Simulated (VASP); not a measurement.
**NaIO2: relaxation of cell and atoms with PBE**

The system is NaIO2.

```
CELL_PARAMETERS angstrom
0.00000 5.03918 0.00000
5.03918 0.00000 0.00000
2.51959 2.51959 -5.68667
ATOMIC_POSITIONS crystal
O 0.21900 0.21900 0.56200
O 0.96900 0.46900 0.06200
O 0.53100 0.03100 0.93800
O 0.78100 0.78100 0.43800
I 0.00000 0.00000 0.00000
I 0.75000 0.25000 0.50000
Na 0.50000 0.50000 0.00000
Na 0.25000 0.75000 0.50000
```

- Program: VASP 6.6.1
- Task: relaxation of cell and atoms
- Functional: PBE
- Potentials or basis: VASP PAW PBE potentials, release 64 (O, I, Na_pv)
- Cutoff: 600 eV
- k mesh: 6 × 6 × 6
- Occupations: gaussian, width 0.0464 eV
- Spin: no spin polarisation
- Target pressure: 5 GPa
- Dipole correction: no
- Further INCAR settings: ALGO = Normal; EDIFF = 1e-06; IBRION = 2; EDIFFG = -0.03; NSW = 100; ISIF = 3

- Relaxed volume: 14.84 Å³/atom
- Relaxed cell: a = 5.146 Å, b = 5.146 Å, c = 5.773 Å, α = 63.53°, β = 63.53°, γ = 90.00°
- Space group after relaxing (to 0.1 Å): I4_1/amd (No. 141)
- Energy change on relaxing (the run minimises the enthalpy): -159.8 meV/atom
- Ionic steps: 19
- Pressure after relaxing: 5.0 GPa
- Largest force after relaxing: 0.008 eV/Å
- Band gap on the k mesh: zero (bands 26 and 27 overlap by 2.18 eV)

Forces on the atoms (eV/Å):
```
O    0.000  0.000 -0.008
O    0.000  0.000 -0.008
O    0.000  0.000  0.008
O    0.000  0.000  0.008
I    0.000  0.000  0.000
I    0.000  0.000  0.000
Na   0.000  0.000  0.000
Na   0.000  0.000  0.000
```

Stress tensor (GPa, compression positive):
```
5.06 0.00 0.00
0.00 5.06 0.00
0.00 0.00 4.92
```

Step by step:
| step | energy change (eV) | largest force (eV/Å) | pressure (GPa) | volume (Å³) |
| --- | --- | --- | --- | --- |
| 1 | 0.0000 | 0.2884 | -6.93 | 144.40 |
| 2 | -0.2430 | 0.1575 | 8.25 | 118.08 |
| 3 | -0.3428 | 0.0802 | 5.81 | 120.67 |
| 4 | -0.5779 | 0.0933 | 7.23 | 119.11 |
| 5 | -0.3365 | 2.3114 | 18.84 | 113.29 |
| 6 | -0.7465 | 0.4806 | 9.82 | 117.09 |
| 7 | -0.7219 | 1.0337 | 12.66 | 115.60 |
| 8 | -0.8412 | 1.0950 | 11.79 | 116.78 |
| 9 | -1.0437 | 1.4157 | 10.30 | 120.17 |
| 10 | -1.2739 | 0.7934 | 6.52 | 122.77 |
| 11 | -1.3898 | 0.3308 | 3.57 | 125.14 |
| 12 | -1.3842 | 0.3131 | 3.78 | 124.57 |
| 13 | -1.3617 | 0.2773 | 4.39 | 122.85 |
| 14 | -1.2889 | 0.1939 | 5.71 | 119.45 |
| 15 | -1.2566 | 0.1823 | 6.24 | 118.35 |
| 16 | -1.2878 | 0.0001 | 4.74 | 119.06 |
| 17 | -1.2867 | 0.0069 | 4.78 | 119.02 |
| 18 | -1.2820 | 0.0011 | 4.93 | 118.84 |
| 19 | -1.2782 | 0.0076 | 5.01 | 118.70 |

Final structure:
```cif
data_structure
_symmetry_space_group_name_H-M 'P 1'
_symmetry_Int_Tables_number 1
_cell_length_a 5.1461
_cell_length_b 5.1461
_cell_length_c 5.7734
_cell_angle_alpha 63.534
_cell_angle_beta 63.534
_cell_angle_gamma 90.000
_cell_volume 118.70
loop_
_atom_site_label
_atom_site_type_symbol
_atom_site_fract_x
_atom_site_fract_y
_atom_site_fract_z
_atom_site_occupancy
O1 O 0.23697 0.23697 0.52605 1
O2 O 0.98697 0.48697 0.02605 1
O3 O 0.51303 0.01303 0.97395 1
O4 O 0.76303 0.76303 0.47395 1
I1 I 0.00000 0.00000 0.00000 1
I2 I 0.75000 0.25000 0.50000 1
Na1 Na 0.50000 0.50000 0.00000 1
Na2 Na 0.25000 0.75000 0.50000 1
```

Levels at points of the mesh, in eV from the Fermi level:
| k point | band 24 | band 25 | band 26 | band 27 | band 28 | band 29 |
| --- | --- | --- | --- | --- | --- | --- |
| (0.00, 0.00, 0.00) | -2.34 | 0.93 | 0.93 | 1.66 | 1.66 | 2.88 |
| (0.50, 0.00, 0.00) | -2.13 | -1.66 | -0.77 | 0.59 | 1.60 | 2.47 |
| (0.50, 0.50, 0.00) | -2.05 | -1.59 | -1.59 | -1.16 | -1.16 | 3.00 |
| (0.00, 0.00, 0.50) | -2.71 | 0.67 | 0.67 | 1.81 | 1.81 | 2.43 |

It took 28 min on 1 thread of Intel(R) Xeon(R) Platinum 8259CL CPU @ 2.50GHz (Skylake/Cascade Lake), on a shared host, peak memory 0.4 GiB.

Caveat: the cell is relaxed towards a set pressure, so the run minimises the enthalpy, not the energy; the volume moved by over 15 % at a fixed basis, so the end points are rough; spin-orbit coupling is left out, which moves the levels of the heavy elements.
